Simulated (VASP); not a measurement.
Wanted: the native input for a VASP 6.6.1 run.

```yaml
Task: single point
Functional: r2SCAN
Potentials_or_basis: VASP PAW PBE potentials, release 64 (Li_sv, O_h)
Cutoff: 1100 eV
k_mesh: 9 × 9 × 1
Occupations: gaussian, width 0.1 eV
Spin: no spin polarisation
Dipole_correction: yes
Further_INCAR_settings: ALGO = Normal; EDIFF = 1e-06; NBANDS = 17
```

Li4O, a slab with vacuum:

```
Li O
1.0
     3.09261    0.00000    0.00000
    -1.54631    2.67828    0.00000
     0.00000    0.00000   26.59622
Li O
4 1
Direct
  0.66667 0.33333 0.31959
  0.33333 0.66667 0.41480
  0.66134 0.32268 0.52605
  0.32784 0.65567 0.57638
  0.99446 0.98892 0.55177
```

These files were run (other wordings do the same):

POSCAR

```
Li4O
1.0
    3.0926129057      0.0000000000      0.0000000000
   -1.5463064529      2.6782813404      0.0000000000
    0.0000000000      0.0000000000     26.5962151022
Li O
4 1
Direct
    0.6666666666      0.3333333333      0.3195943471
    0.3333333334      0.6666666667      0.4147985591
    0.6613389743      0.3226779487      0.5260541369
    0.3278368321      0.6556736642      0.5763751970
   -0.0055414431     -0.0110828862      0.5517740784
```

INCAR.step1

```
PREC = Accurate ; ENCUT = 1100
ISMEAR = 0 ; SIGMA = 0.1
LREAL = F ; LASPH = T
NELM = 120 ; LDIPOL = T
IDIPOL = 3 ; DIPOL = 0.5 0.5 0.478
NBANDS = 17 ; GGA = PE
ALGO = Normal ; EDIFF = 1E-5
LWAVE = T ; LCHARG = F
GGA_COMPAT = F ; NELMDL = -8
```

INCAR.step2

```
PREC = Accurate ; ENCUT = 1100
EDIFF = 1E-6 ; ISMEAR = 0
SIGMA = 0.1 ; LREAL = F
LASPH = T ; NELM = 120
ALGO = Normal ; ISIF = 2
LWAVE = F ; LCHARG = F
LDIPOL = T ; IDIPOL = 3
DIPOL = 0.5 0.5 0.478 ; METAGGA = R2SCAN
LMIXTAU = T ; NBANDS = 17
ISTART = 1 ; GGA_COMPAT = F
```

KPOINTS

```
Automatic mesh
0
Gamma
  9 9 1
```

Potentials or basis: VASP PAW PBE potentials, release 64 (Li_sv, O_h).

Run with:

```bash
$ cat potpaw_PBE.64/Li_sv/POTCAR potpaw_PBE.64/O_h/POTCAR > POTCAR
$ cp INCAR.step1 INCAR
$ mpirun -np 1 vasp_std > vasp.out
$ cp INCAR.step2 INCAR
$ mpirun -np 1 vasp_std > vasp.out
```

Results of the run:

The largest force is 0.242 eV/Å. The band gap on the k mesh is zero (bands 9 and 10 overlap by 3.17 eV).

Caveat: the PAW data sets were made with another functional, which shifts forces and pressure a little.

Wall time 26 min on 1 thread of AMD EPYC 9R45 96-Core Processor (Zen 5), on a shared host, peak memory 0.95 GiB.
